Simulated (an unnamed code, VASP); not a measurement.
**One calculation of Si2Mo, two programs**

File INCAR:

```
ALGO = Fast
EDIFF = 1E-7
ENCUT = 520
GGA = PE
ISIF = 2
ISMEAR = 0
LASPH = T
LCHARG = F
LREAL = F
LWAVE = F
NBANDS = 18
NELM = 80
PREC = Accurate
SIGMA = 0.15
```

KPOINTS

```
k-points
0
Gamma
  20 20 20
```

POSCAR

```
Si2Mo
1.0
   -1.6084236815      1.6084236815      3.9365100056
    1.6084236815     -1.6084236815      3.9365100056
    1.6084236815      1.6084236815     -3.9365100056
Si Mo
2 1
Direct
    0.3900525382      0.2801457410      0.0000000000
    0.7198542590      0.6099474618      0.0000000000
    0.0000000000      0.0000000000      0.0000000000
```

Input for the unnamed code:

```yaml
crystal:
  lattice:
    - [-1.6084236815, 1.6084236815, 3.9365100056]
    - [1.6084236815, -1.6084236815, 3.9365100056]
    - [1.6084236815, 1.6084236815, -3.9365100056]
  atoms:
    - { symbol: Si, position: [0.3900525382, 0.280145741, 0.0] }
    - { symbol: Si, position: [0.719854259, 0.6099474618, 0.0] }
    - { symbol: Mo, position: [0.0, 0.0, 0.0] }
basis:
  ecutwfc: 420
kpoints:
  mp_grid: { grid: [20, 20, 20] }
hamiltonian:
  xc: pbe
scf:
  occupations: { method: gaussian, width: 0.15 }
output:
  forces: true
  stress: true
  eigenvalues: true
```

Change from the starting cell: all Si atoms moved -0.250 Å, as atom 1 along Cartesian [1 -1 0].

Alike in both runs: task single point; functional PBE; k mesh 20 × 20 × 20; occupations gaussian, width 0.15 eV; no spin polarisation.

|  | VASP | unnamed code |
| --- | --- | --- |
| version | VASP 6.6.1 | unnamed code |
| potentials or method | VASP PAW PBE potentials, release 64 (Si, Mo_sv) | scalar-relativistic, plane waves, PAW |
| plane-wave cutoff (eV) | 520 | 420 |
| valence electrons in the cell | 22 | 22 |

|  | VASP | unnamed code | unnamed code less VASP |
| --- | --- | --- | --- |
| gap on the k mesh at the Fermi level (eV) | none | none | - |
| pressure (GPa) | 4.5 | 4.3 | -0.19 |
| traceless stress, the component that is largest in VASP (GPa) | -5.50 | -5.47 | +0.032 |
| rms of the force components (eV/Å) | 1.126 | 1.120 | -0.0057 |

Atom by atom the forces differ by 0.006 eV/Å (rms over components). A gap of «none» marks a metal or a gap that the smearing closes.

How long it took:

|  | unnamed code | VASP |
| --- | --- | --- |
| wall time | 55 s | not given |
| run on | 1 thread | 1 core |
| processor | Arm Neoverse V2 | virtual AMD Turin |
| launch command | `dft run input.yaml --threads 1 --pin off --max-ram 2560MiB --backend cpu --events-out ev --progress --plain --runs-dir out` | `mpirun -np 1 vasp_std > vasp.out` |

Each run was timed once on a shared host, so it is rough. A run may also have computed things that aren't shown. The unnamed code was a development build.
